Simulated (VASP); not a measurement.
A run of VASP 6.6.1 is set up as follows.

INCAR

```
SYSTEM = K2Cd
  PREC = Accurate
  ENCUT = 520
  EDIFF = 1E-6
  ISMEAR = 0
  SIGMA = 0.1
  LREAL = .False.
  LASPH = .True.
  NELM = 80
  ALGO = Fast
  ISIF = 2
  LWAVE = .False.
  LCHARG = .False.
  GGA = PE
  NBANDS = 39
```

Contents of KPOINTS:

```
Automatic mesh
0
Gamma
  4 4 4
  0 0 0
```

The input POSCAR:

```
K2Cd
1.0
    7.8020023244      0.0000000000      0.0000000000
    0.0000000000      9.8021153665      0.0000000000
    0.0000000000      0.0000000000      4.3037141936
K Cd
4 2
Direct
    0.1879550935      0.3317304270      0.0000000000
    0.8120449065      0.6682695730      0.0000000000
    0.6879550935      0.1682695730      0.5000000000
    0.3120449065      0.8317304270      0.5000000000
    0.0000000000      0.0000000000      0.0000000000
    0.5000000000      0.5000000000      0.5000000000
```

Potentials or basis: VASP PAW PBE potentials, release 64 (K_sv, Cd).

The run is started by

```console
$ cat potpaw_PBE.64/K_sv/POTCAR potpaw_PBE.64/Cd/POTCAR > POTCAR
$ mpirun -np 1 vasp_std > vasp.out
```

Question: Predict the band gap on the k mesh.

Answer: Zero (bands 30 and 31 overlap by 0.58 eV).

Question: Predict the largest force.

Answer: 0.014 eV/Å.

Stress tensor (GPa, compression positive):
```
 0.07  0.00  0.00
 0.00  0.01  0.00
 0.00  0.00 -0.12
```

Caveat: the k points lie up to 0.36 Å⁻¹ apart, too coarse for converged energies and pressures of a metal.

Timing: the PBE single point behind this (6 atoms in its input) took 4.4 min of wall time on one MPI rank of Intel Xeon 6975P-C (Granite Rapids). The host was shared with other jobs, which can slow a run.
